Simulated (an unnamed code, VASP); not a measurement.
One calculation of I, two programs

The input POSCAR:

```
I
1.0
    0.0000000000      2.3656004428      3.9098401324
    2.1922454667      0.0000000000      3.9098401324
    2.1922454667      2.3656004428      0.0000000000
I
1
Direct
    0.0000000000      0.0000000000      0.0000000000
```

INCAR.step1

```
SYSTEM = I
ALGO = Normal
EDIFF = 1E-5
ENCUT = 520
GGA = PE
ISIF = 2
ISMEAR = -1
LASPH = .TRUE.
LCHARG = .FALSE.
LREAL = .FALSE.
LWAVE = .TRUE.
NBANDS = 10
NELM = 100
PREC = Accurate
SIGMA = 0.05
```

Contents of INCAR.step2:

```
SYSTEM = I
ALGO = Normal
EDIFF = 1E-6
ENCUT = 520
GGA = PE
HFSCREEN = 0.2079
ISIF = 2
ISMEAR = -1
ISTART = 1
LASPH = .TRUE.
LCHARG = .FALSE.
LHFCALC = .TRUE.
LREAL = .FALSE.
LWAVE = .FALSE.
NBANDS = 10
NELM = 100
PREC = Accurate
PRECFOCK = Normal
SIGMA = 0.05
```

File KPOINTS:

```
k-points
0
G
  5 5 5
  0 0 0
```

Contents of input.yaml:

```yaml
crystal:
  lattice:
    - [0.0, 2.3656004428, 3.9098401324]
    - [2.1922454667, 0.0, 3.9098401324]
    - [2.1922454667, 2.3656004428, 0.0]
  atoms:
    - { symbol: I, position: [0.0, 0.0, 0.0] }
hamiltonian:
  xc: hse06
  pseudopotentials: { kind: paw }
kpoints:
  mp_grid: { grid: [5, 5, 5] }
  band_path:
    path:
      - [[0.0, 0.0, 0.0], [0.5, 0.0, 0.5], [0.5, 0.1138942365, 0.6138942365], [0.0504161431, 0.5, 0.5504161431], [0.0, 0.5, 0.5], [0.0, 0.0, 0.0], [0.5, 0.5, 0.0], [0.9495838569, 0.5, 0.4495838569], [0.8622775204, 0.3622775204, 0.5], [0.5, 0.1138942365, 0.6138942365]]
      - [[0.5, 0.8861057635, 0.3861057635], [0.5, 0.5, 0.0]]
      - [[0.0, 0.5, 0.5], [0.1377224796, 0.6377224796, 0.5]]
      - [[0.8622775204, 0.3622775204, 0.5], [0.5, 0.0, 0.5]]
      - [[0.5, 0.5, 0.5], [0.0, 0.0, 0.0]]
    npoints: 4
scf:
  occupations: { method: fermi_dirac, width: 0.05 }
  n_extra_bands: 6
output:
  forces: true
  stress: true
  eigenvalues: true
  fatbands: false
```

Alike in both runs: functional HSE06; k mesh 5 × 5 × 5; occupations fermi-dirac, width 0.05 eV; no spin polarisation.

```csv
,VASP,unnamed code
version,VASP 6.6.1,unnamed code
potentials or method,"VASP PAW PBE potentials, release 64 (I)",unnamed-code PAW
plane-wave cutoff (eV),520,420
valence electrons in the cell,7,17
task,single point,band structure
```

VASP gave:

| Item | Value |
| --- | --- |
| gap on the k mesh at the Fermi level (eV) | none |
| pressure (GPa) | -1.0 |
| traceless stress, the component that is largest in VASP (GPa) | 1.66 |

Q: Estimate the unnamed code's values.

A: gap on the k mesh at the Fermi level (eV): none; pressure (GPa): -0.8; traceless stress, the component that is largest in VASP (GPa): 1.52.

A gap of «none» marks a metal or a gap that the smearing closes. The functional is the same, so the differences come from potentials, cutoffs and numerics. VASP's potentials hold 7 valence electrons a cell and the unnamed code's 17, so a difference there can come from the potentials and not from the codes.

The k mesh is coarse, so the values compare programs but aren't converged. Neither program's run includes spin-orbit coupling.

Time and hardware:

- unnamed code: 132 s of wall time on 2 threads of an Arm Neoverse V2, started by `dft run input.yaml --threads 2 --pin off --max-ram 5632MiB --backend cpu --events-out ev --progress --plain --runs-dir out`.

Each run was timed once on a host shared with other jobs, which can slow it. A time includes anything else that the run computed. The unnamed code was a development build. These times show the scale of the cost.
